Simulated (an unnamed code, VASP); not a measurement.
# Two plane-wave programs on W

```xyz
1
Lattice="-1.4897 1.5994 1.5994 1.5994 -1.4897 1.5994 1.5994 1.5994 -1.4897" Properties=species:S:1:pos:R:3 pbc="T T T"
W     0.0000    0.0000    0.0000
```

Change from the starting cell: equal engineering shear yz, xz and xy +0.0700, equal normal strain along x, y and z +0.0200.

Alike in both runs: task single point; functional LDA; k mesh 20 × 20 × 20; occupations gaussian, width 0.15 eV; no spin polarisation.

```csv
,VASP,unnamed code
version,VASP 6.6.1,unnamed code
potentials or method,"VASP PAW LDA potentials, release 64 (W_sv)","scalar-relativistic, plane waves, PAW"
plane-wave cutoff (eV),520,420
valence electrons in the cell,14,14
```

|  | VASP | unnamed code | unnamed code less VASP |
| --- | --- | --- | --- |
| gap on the k mesh at the Fermi level (eV) | none | none | - |
| pressure (GPa) | -13.2 | -14.8 | -1.56 |
| traceless stress, the component that is largest in VASP (GPa) | -6.86 | -6.74 | +0.120 |

The unnamed code warns that its potentials were made for another functional, while VASP's fit it. LDA's correlation is that of Perdew and Zunger in VASP and of Perdew and Wang (1992) in the unnamed code. A gap of «none» marks a metal or a gap that the smearing closes.

Neither program's run includes spin-orbit coupling.

Run times:

|  | VASP | unnamed code |
| --- | --- | --- |
| wall time | not given | 8.1 s |
| run on | 1 core | 1 thread |
| processor | AMD EPYC 9R45 (Zen 5) | Arm Neoverse V1 |
| launch command | `mpirun -np 1 vasp_std > vasp.out` | `dft run input.yaml --threads 1 --pin off --max-ram 2048MiB --backend cpu --events-out ev --progress --plain --runs-dir out` |

Each run was timed once on a shared host, so it is rough. A run may also have computed things that aren't shown. The unnamed code was a development build.
